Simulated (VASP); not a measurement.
YbGe2:

```xyz
3
Lattice="4.1217 0.0000 0.0000 -2.0609 3.5695 0.0000 0.0000 0.0000 4.4628" Properties=species:S:1:pos:R:3 pbc="T T T"
Yb    0.0000    0.0000    0.0000
Ge    0.0000    2.3797    2.2314
Ge    2.0609    1.1898    2.2314
```

| Item | Value |
| --- | --- |
| Program | VASP 6.6.1 |
| Task | relaxation of cell and atoms |
| Functional | PBEsol |
| Potentials or basis | VASP PAW PBE potentials, release 64 (Yb, Ge_d) |
| Cutoff | 600 eV |
| k mesh | 10 × 10 × 8 |
| Occupations | gaussian, width 0.05 eV |
| Spin | no spin polarisation |

At the start: pressure 0.5 GPa; volume 21.89 Å³/atom.

Question: Where does the relaxation end?

Answer: Over 25 steps the energy falls by 125.4 meV/atom and the volume is 20.83 Å³/atom (-4.8 %); space group P6/mmm (No. 191, to 0.05 Å).

The path:
| step | energy change (eV) | largest force (eV/Å) | pressure (GPa) | volume (Å³) |
| --- | --- | --- | --- | --- |
| 1 | 0.0000 | 0.0000 | 0.52 | 65.66 |
| 2 | -0.2811 | 0.0000 | -1.96 | 66.12 |
| 3 | -0.3312 | 0.0000 | -2.68 | 66.16 |
| 4 | -0.3395 | 0.0000 | -3.32 | 66.19 |
| 5 | -0.3732 | 0.0000 | 3.79 | 61.54 |
| 6 | -0.3745 | 0.0000 | 0.22 | 62.89 |
| 7 | -0.3731 | 0.0000 | -0.74 | 63.26 |
| 8 | -0.3739 | 0.0000 | -0.55 | 63.05 |
| 9 | -0.3742 | 0.0000 | -0.51 | 62.98 |
| 10 | -0.3754 | 0.0000 | -0.13 | 62.81 |
| 11 | -0.3754 | 0.0000 | -0.50 | 62.82 |
| 12 | -0.3762 | 0.0000 | 0.21 | 62.19 |
| 13 | -0.3762 | 0.0000 | 0.89 | 62.33 |
| 14 | -0.3758 | 0.0000 | -0.18 | 62.64 |
| 15 | -0.3760 | 0.0000 | 0.62 | 62.55 |
| 16 | -0.3759 | 0.0000 | 0.00 | 62.62 |
| 17 | -0.3759 | 0.0000 | -0.06 | 62.61 |
| 18 | -0.3759 | 0.0000 | 0.16 | 62.58 |
| 19 | -0.3759 | 0.0000 | -0.26 | 62.60 |
| 20 | -0.3759 | 0.0000 | -0.17 | 62.59 |
| 21 | -0.3761 | 0.0000 | 0.29 | 62.52 |
| 22 | -0.3761 | 0.0000 | -0.40 | 62.52 |
| 23 | -0.3761 | 0.0000 | 0.35 | 62.52 |
| 24 | -0.3761 | 0.0000 | -0.57 | 62.52 |
| 25 | -0.3761 | 0.0000 | 0.03 | 62.50 |

Final structure:
```xyz
3
Lattice="4.3020 0.0000 0.0000 -2.1510 3.7256 0.0000 0.0000 0.0000 3.8994" Properties=species:S:1:pos:R:3 pbc="T T T"
Yb    0.0000    0.0000    0.0000
Ge    0.0000    2.4837    1.9497
Ge    2.1510    1.2419    1.9497
```

Caveat: the PAW data sets were made with another functional, which shifts forces and pressure a little; without U or exact exchange the f levels are misplaced, which can close gaps and shift moments and volumes.

Run time: the PBEsol cell relaxation behind this (3 atoms in its input) needed 49 min (wall time) on one MPI rank of Intel Xeon Platinum 8488C (Sapphire Rapids). Command: `mpirun -np 1 vasp_std > vasp.out`. The host was shared, so the time is rough.
